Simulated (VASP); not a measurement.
Runs of VASP 6.6.1 on Au. The structure is that of space group I4/mmm (No. 139), or close to it. The cells are those of the table. 

```csv
cell,gap on the mesh (eV),pressure (GPa)
"a = 3.210, b = 3.210, c = 3.426 Å, 2 atoms",none,-0.1
"a = 3.406, b = 3.406, c = 3.023 Å, 2 atoms",none,1.0
"a = 3.079, b = 3.079, c = 3.726 Å, 2 atoms",none,(a)
"a = 3.144, b = 3.144, c = 3.572 Å, 2 atoms",none,-0.3
```

Alike in all rows: task single point; level r2SCAN; potentials or basis VASP PAW PBE potentials, release 64 (Au); no spin polarisation; k mesh 16 × 16 × 16; cutoff (eV) 520; smearing gaussian 0.1 eV.

Estimate the missing entries.

(a) -0.4.

Caveats: the PAW data sets were made with another functional, which shifts forces and pressure a little; spin-orbit coupling is left out, which moves the levels of the heavy elements.

A k mesh can miss the band edges, and the runs leave out spin-orbit coupling on Au.

A gap of «none» marks levels without a gap at the run's occupations.

Timing: 4 timed runs behind this (r2SCAN single point; inputs of 2 atoms) took 5.9 to 6 min of wall time each, on one MPI rank of AMD EPYC 9R45 (Zen 5). Launch command: `mpirun -np 1 vasp_std > vasp.out`. The hosts were shared with other jobs.
